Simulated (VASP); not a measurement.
A run of VASP 6.6.1 is set up as follows.

File INCAR:

```
PREC     = Accurate       # precision mode
ENCUT    = 500            # plane-wave cutoff, eV
EDIFF    = 1E-6           # SCF threshold, eV
ISMEAR   = 0              # smearing method
SIGMA    = 0.1            # smearing width, eV
LREAL    = F              # projectors in reciprocal space
LASPH    = T              # aspherical terms in the spheres
NELM     = 120            # most SCF steps
ALGO     = Normal         # electronic algorithm
ISIF     = 2              # what is computed and relaxed
LWAVE    = F              # write WAVECAR
LCHARG   = F              # write CHGCAR
GGA      = PE             # functional
NBANDS   = 16             # bands
GGA_COMPAT= F
```

The input KPOINTS:

```
Automatic mesh
0
Gamma
  12 12 12
```

The input POSCAR:

```
InAs
1.0
    0.0000000000      3.0932871371      3.0932871371
    3.0932871371      0.0000000000      3.0932871371
    3.0932871371      3.0932871371      0.0000000000
In As
1 1
Direct
    0.0000000000      0.0000000000      0.0000000000
    0.2500000000      0.2500000000      0.2500000000
```

Potentials or basis: VASP PAW PBE potentials, release 64 (In_d, As).

Launch:

```console
$ cat potpaw_PBE.64/In_d/POTCAR potpaw_PBE.64/As/POTCAR > POTCAR
$ mpirun -np 1 vasp_std > vasp.out
```

**Question.** What does it give for the pressure?

**Answer.** 0.0 GPa.

**Question.** Estimate the band gap on the k mesh.

**Answer.** Zero (filled and empty bands touch).

Caveat: semilocal functionals underestimate gaps, and a narrow one can read as zero; spin-orbit coupling is left out, which moves the levels of the heavy elements.

Time and hardware: the PBE single point behind this (2 atoms in its input) took 41 s of wall time on one MPI rank of Intel Xeon 8481C. The host was shared with other jobs, which can slow a run.
